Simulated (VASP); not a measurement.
# Bi (P-1) in VASP: single point with PBEsol

Aim: the single point of Bi with PBEsol.

All numbers are computed with VASP 6.6.1; they aren't measurements. Logs are shortened: lines on timing, memory, paths and dates and some standing lists are left out, and cuts for length are marked.

## Step 1: The cell of the first run

The typed cell holds 2 atoms: a = 4.674 Å, b = 4.775 Å, c = 4.790 Å, α = 57.30°, β = 56.87°, γ = 57.51°.

## Step 2: Single point, PBEsol (equal xy, yz and zx shear strains of -2 %)

Input file INCAR:

```
PREC = Accurate
ENCUT = 520
EDIFF = 1E-7
ISMEAR = -1
SIGMA = 0.03
LREAL = False
LASPH = True
NELM = 80
ALGO = Normal
ISIF = 2
LWAVE = False
LCHARG = False
GGA = PS
NBANDS = 22
```

Input file KPOINTS:

```
regular mesh
0
Gamma
  10 10 10
```

Input file POSCAR:

```
Bi
1.0
    2.2203365086      1.2500469794      3.9181468334
   -2.3256628482      1.2955069730      3.9636068270
   -0.0132936605     -2.6641739523      3.9802463395
Bi
2
Direct
    0.2338900000      0.2338900000      0.2338900000
    0.7661100000      0.7661100000      0.7661100000
```

Potentials or basis: VASP PAW PBE potentials, release 64 (Bi_d).

Launch:

```
> cat potpaw_PBE.64/Bi_d/POTCAR > POTCAR
> mpirun -np 1 vasp_std > vasp.out
```

OUTCAR:

```text
PREC = Accurate
   ENCUT = 520
   EDIFF = 1E-7
   ISMEAR = -1
   LREAL = False
   LASPH = True
   NELM = 80
   ISIF = 2
   GGA = PS

 ion  position               nearest neighbor table
   1  0.234  0.234  0.234-   2 3.04   2 3.08   2 3.09   2 3.49   2 3.53   2 3.56
   2  0.766  0.766  0.766-   1 3.04   1 3.08   1 3.09   1 3.49   1 3.53   1 3.56

  LATTYP: Found a triclinic cell.
 ALAT       =     7.9422417171
 B/A-ratio  =     0.5773502692
 C/A-ratio  =     0.5884733818
 COS(alpha) =     0.0116485874
 COS(beta)  =     0.2723122627
 COS(gamma) =     0.8709151563

  Lattice vectors:

 A1 = (  -6.8583685445,   4.0051409189,   0.0288204811)
 A2 = (  -2.3123691877,   3.9596809253,  -0.0166395125)
 A3 = (  -2.2203365086,  -1.2500469794,  -3.9181468334)

Analysis of symmetry for initial positions (statically):
=====================================================================
 Subroutine PRICEL returns:
 Original cell was already a primitive cell.

 Routine SETGRP: Setting up the symmetry group for a
 triclinic supercell.

 Subroutine GETGRP returns: Found  2 space group operations
 (whereof  2 operations were pure point group operations)
 out of a pool of  2 trial point group operations.

The static configuration has the point symmetry S_2 .

Analysis of symmetry for dynamics (positions and initial velocities):
=====================================================================
 Subroutine PRICEL returns:
 Original cell was already a primitive cell.

 Routine SETGRP: Setting up the symmetry group for a
 triclinic supercell.

 Subroutine GETGRP returns: Found  2 space group operations
 (whereof  2 operations were pure point group operations)
 out of a pool of  2 trial point group operations.

The dynamic configuration has the point symmetry S_2 .

 Subroutine INISYM returns: Found  2 space group operations
 (whereof  2 operations are pure point group operations),
 and found     1 'primitive' translations

----------------------------------------------------------------------------------------

                                     Primitive cell

  volume of cell :      70.7449

  direct lattice vectors                    reciprocal lattice vectors
     2.220336509  1.250046979  3.918146833     0.222152904  0.130101620  0.087825361
    -2.325662848  1.295506973  3.963606827    -0.217883261  0.125656810  0.083380551
    -0.013293661 -2.664173952  3.980246339    -0.001714496 -0.253203283  0.081753638

  length of vectors
     4.673797842  4.774643974  4.789609639     0.272014041  0.264981255  0.266079874

  position of ions in fractional coordinates (direct lattice)
     0.233890000  0.233890000  0.233890000
     0.766110000  0.766110000  0.766110000

  ion indices of the primitive-cell ions
   primitive index   ion index
                 1           1
                 2           2

----------------------------------------------------------------------------------------

 KPOINTS: regular mesh

Automatic generation of k-mesh.
 Grid dimensions read from file:
 generate k-points for:   10   10   10

 Generating k-lattice:

  Cartesian coordinates                     Fractional coordinates (reciprocal lattice)
     0.022215290  0.013010162  0.008782536     0.100000000  0.000000000  0.000000000
    -0.021788326  0.012565681  0.008338055    -0.000000000  0.100000000 -0.000000000
    -0.000171450 -0.025320328  0.008175364     0.000000000  0.000000000  0.100000000

  Length of vectors
     0.027201404  0.026498125  0.026607987

  Shift w.r.t. Gamma in fractional coordinates (k-lattice)
     0.000000000  0.000000000  0.000000000

 Subroutine IBZKPT returns following result:
 ===========================================

 Found    504 irreducible k-points:

 Following reciprocal coordinates:
            Coordinates               Weight
  0.000000  0.000000  0.000000      1.000000
  0.100000  0.000000 -0.000000      2.000000
  0.200000  0.000000 -0.000000      2.000000
  0.300000  0.000000  0.000000      2.000000
  0.400000  0.000000  0.000000      2.000000
  0.500000  0.000000 -0.000000      1.000000
[... 16 lines left out ...]
 -0.400000  0.200000  0.000000      2.000000
 -0.300000  0.200000  0.000000      2.000000
 [... further k-points ...]
   k-points           NKPTS =    504   k-points in BZ     NKDIM =    504   number of bands    NBANDS=     22
   number of dos      NEDOS =    301   number of ions     NIONS =      2
   total plane-waves  NPLWV =  46656
   dimension x,y,z NGX =    36 NGY =   36 NGZ =   36
   dimension x,y,z NGXF=    72 NGYF=   72 NGZF=   72
   ions per type =               2
   NGX,Y,Z   is equivalent  to a cutoff of  12.81, 12.53, 12.50 a.u.
   NGXF,Y,Z  is equivalent  to a cutoff of  25.61, 25.07, 24.99 a.u.
 SYSTEM =  unknown system
   PREC   = accura    normal or accurate (medium, high low for compatibility)
   ISTART =      0    job   : 0-new  1-cont  2-samecut
   ICHARG =      2    charge: 1-file 2-atom 10-const
   ISPIN  =      1    spin polarized calculation?
   LNONCOLLINEAR =      F non collinear calculations
   LSORBIT =      F    spin-orbit coupling
   LASPH  =      T    aspherical Exc in radial PAW
   ENCUT  =  520.0 eV  38.22 Ry    6.18 a.u.   8.69  8.88  8.91*2*pi/ulx,y,z
   NELM   =     80;   NELMIN=  2; NELMDL= -5     # of ELM steps
   EDIFF  = 0.1E-06   stopping-criterion for ELM
   LREAL  =      F    real-space projection
   EDIFFG = 0.1E-05   stopping-criterion for IOM
   NSW    =      0    number of steps for IOM
   IBRION =     -1    ionic relax: 0-MD 1-quasi-New 2-CG
   NFREE  =      0    steps in history (QN), initial steepest desc. (CG)
   ISIF   =      2    stress and relaxation
   ISYM   =      2    0-nonsym 1-usesym 2-fastsym
   POTIM  = 0.5000    time-step for ionic-motion
   TEBEG  =    0.0;   TEEND  =   0.0 temperature during run
   PSTRESS=    0.0 pullay stress
   NELECT =      30.0000    total number of electrons
   NUPDOWN=      -1.0000    fix difference up-down
   EMIN   =  10.00;   EMAX   =-10.00  energy-range for DOS
   EFERMI =   0.00;   METHOD = LEGACY
   ISMEAR =    -1;   SIGMA  =   0.03  broadening in eV -4-tet -1-fermi 0-gaus
   EFERMI_NEDOS =   21; number of points for ismear=-14 and -15
   IALGO  =     38    algorithm
   IMIX   =      4    mixing-type and parameters
     AMIX     =   0.40;   BMIX     =  1.00
     AMIX_MAG =   1.60;   BMIX_MAG =  1.00
  volume/ion in A,a.u.               =      35.37       238.70
  Fermi-wavevector in a.u.,A,eV,Ry     =   1.229939  2.324248 20.582218  1.512750
  Thomas-Fermi vector in A             =   2.364807
   LORBIT       =      0    0 simple, 1 ext, 2 COOP (PROOUT), +10 PAW based schemes
   GGA     = PS    functional components
   LHFCALC =     F    Hartree Fock is set to
   AEXX    =    0.0000 exact exchange contribution
   IVDW    =     0    specifies the selected vdW correction
   LEPSILON=     F    determine dielectric tensor
   LRPA    =     F    only Hartree local field effects (RPA)
 non-spin polarized calculation
  energy-cutoff  :      520.00
  volume of cell :       70.74
 maximum number of plane-waves:      1938
   NGX = 17   NGY = 17   NGZ = 17

 number of electron      30.0000003 magnetization

 Free energy of the ion-electron system (eV)
  ---------------------------------------------------
  ext. energy  EPLUGINS =         0.00000000
  ---------------------------------------------------
  free energy    TOTEN  =        -8.59515123 eV

  energy without entropy =       -8.59448992  energy(sigma->0) =       -8.59482057

 E-fermi :   6.0699     XC(G=0):  -9.6745

 val. band max:        6.0358615009   @ k =   0.3000   0.3000   0.2000
 cond. band min:       6.0711178690   @ k =   0.5000  -0.4000   0.4000
 fundamental gap:      0.0352563681
 Fermi energy:         6.0699407260

 k-point     1 :       0.0000    0.0000    0.0000
  band No.  band energies     occupation
      1     -16.7489      2.00000
      2     -16.7306      2.00000
      3     -16.5917      2.00000
      4     -16.5876      2.00000
      5     -16.5718      2.00000
      6     -16.4071      2.00000
[... 14 lines left out ...]
     21      12.0518      0.00000
     22      12.0810      0.00000

 k-point     2 :       0.1000    0.0000   -0.0000
  band No.  band energies     occupation
      1     -16.7410      2.00000
      2     -16.7219      2.00000
      3     -16.5869      2.00000
      4     -16.5839      2.00000
      5     -16.5667      2.00000
      6     -16.4118      2.00000
[... 14 lines left out ...]
     21      11.8524      0.00000
     22      12.9302      0.00000

 k-point     3 :       0.2000    0.0000   -0.0000
  band No.  band energies     occupation
      1     -16.7192      2.00000
      2     -16.6964      2.00000
      3     -16.5778      2.00000
      4     -16.5690      2.00000
      5     -16.5519      2.00000
      6     -16.4262      2.00000
[... 14 lines left out ...]
     21      12.3029      0.00000
     22      14.5701      0.00000

 k-point     4 :       0.3000    0.0000    0.0000
  band No.  band energies     occupation
      1     -16.6885      2.00000
      2     -16.6561      2.00000
      3     -16.5670      2.00000
      4     -16.5452      2.00000
      5     -16.5289      2.00000
      6     -16.4512      2.00000
[... 14 lines left out ...]
     21      13.1650      0.00000
     22      16.2615      0.00000

 k-point     5 :       0.4000    0.0000    0.0000
  band No.  band energies     occupation
      1     -16.6588      2.00000
      2     -16.6062      2.00000
      3     -16.5571      2.00000
      4     -16.5181      2.00000
      5     -16.5072      2.00000
      6     -16.4798      2.00000
[... 14 lines left out ...]
     21      14.3456      0.00000
     22      15.9792      0.00000

 k-point     6 :       0.5000    0.0000   -0.0000
  band No.  band energies     occupation
      1     -16.6455      2.00000
      2     -16.5680      2.00000
      3     -16.5508      2.00000
      4     -16.5306      2.00000
      5     -16.4990      2.00000
      6     -16.4777      2.00000
[... 14 lines left out ...]
     21      15.1502      0.00000
     22      15.4606      0.00000

 k-point     7 :      -0.0000    0.1000    0.0000
  band No.  band energies     occupation
      1     -16.7411      2.00000
      2     -16.7223      2.00000
      3     -16.5885      2.00000
      4     -16.5819      2.00000
      5     -16.5671      2.00000
      6     -16.4118      2.00000
[... 324 lines left out ...]
      6     -16.4494      2.00000
[... 14 lines left out ...]
     21      13.8296      0.00000
     22      14.2809      0.00000

 k-point    21 :       0.4000    0.2000    0.0000
  band No.  band energies     occupation
      1     -16.6959      2.00000
      2     -16.6119      2.00000
      3     -16.5679      2.00000
      4     -16.5376      2.00000
      5     -16.5066      2.00000
      6     -16.4701      2.00000
[... 14 lines left out ...]
     21      15.1043      0.00000
     22      15.4728      0.00000

 k-point    22 :       0.5000    0.2000   -0.0000
  band No.  band energies     occupation
      1     -16.6761      2.00000
      2     -16.5895      2.00000
      3     -16.5453      2.00000
      4     -16.5355      2.00000
      5     -16.5007      2.00000
      6     -16.4766      2.00000
[... 14 lines left out ...]
     21      15.2898      0.00000
     22      15.7072      0.00000

 k-point    23 :      -0.4000    0.2000    0.0000
  band No.  band energies     occupation
      1     -16.6774      2.00000
      2     -16.5634      2.00000
      3     -16.5473      2.00000
      4     -16.5247      2.00000
      5     -16.5053      2.00000
      6     -16.4931      2.00000
[... 14 lines left out ...]
     21      13.9575      0.00000
     22      16.6407      0.00000

 k-point    24 :      -0.3000    0.2000    0.0000
  band No.  band energies     occupation
      1     -16.6959      2.00000
      2     -16.5705      2.00000
      3     -16.5519      2.00000
      4     -16.5342      2.00000
      5     -16.5173      2.00000
      6     -16.4726      2.00000
[... 14 lines left out ...]
     21      14.5693      0.00000
     22      15.7458      0.00000

 [... further k-points ...]

------------------------ aborting loop because EDIFF is reached ----------------------------------------

  FORCE on cell =-STRESS in cart. coord.  units (eV):
  Direction    XX          YY          ZZ          XY          YZ          ZX
  --------------------------------------------------------------------------------------
  -------------------------------------------------------------------------------------
  Total       -0.5145968     -0.1038430     -0.2749776      0.0710578      0.3964875      0.1874966
  in kB      -11.6542091     -2.3517591     -6.2274897      1.6092655      8.9793577      4.2462854
  external PRESSURE =      -6.7444860 kB  Pullay stress =       0.0000000 kB

 VOLUME and BASIS-vectors are now :
 -----------------------------------------------------------------------------
  energy-cutoff  :      520.00
  volume of cell :       70.74
      direct lattice vectors                 reciprocal lattice vectors
     2.220336509  1.250046979  3.918146833     0.222152904  0.130101620  0.087825361
    -2.325662848  1.295506973  3.963606827    -0.217883261  0.125656810  0.083380551
    -0.013293661 -2.664173952  3.980246339    -0.001714496 -0.253203283  0.081753638

 POSITION                                       TOTAL-FORCE (eV/Angst)
 -----------------------------------------------------------------------------------
     -0.02774     -0.02774      2.77440         0.053880      0.120516      0.119213
     -0.09088     -0.09088      9.08760        -0.053880     -0.120516     -0.119213
 -----------------------------------------------------------------------------------
    total drift:                                0.000000     -0.000000      0.000000

  FREE ENERGIE OF THE ION-ELECTRON SYSTEM (eV)
  ---------------------------------------------------
  free  energy   TOTEN  =        -8.5951512319 eV

  energy  without entropy=       -8.5944899180  energy(sigma->0) =       -8.59482057
```

Run time: 9.6 min. Hardware: 1 thread of Intel Xeon 8259CL, shared host; peak memory 0.68 GiB.

What came out:

| Item | Value |
| --- | --- |
| Free energy | -8.5952 eV |
| Pressure | -0.7 GPa |
| Largest force | 0.178 eV/Å |
| Band gap on the k mesh | zero (bands 15 and 16 overlap by 0.31 eV) |

Forces on the atoms (eV/Å):
```
Bi   0.054  0.121  0.119
Bi  -0.054 -0.121 -0.119
```

Caveat: the cell differs from its parent crystal (equal xy, yz and zx shear strains of -2 %); the PAW data sets were made with another functional, which shifts forces and pressure a little; spin-orbit coupling is left out, which moves the levels of the heavy elements.

The gap in the log of VASP goes by the Fermi energy; the results here count the filled bands.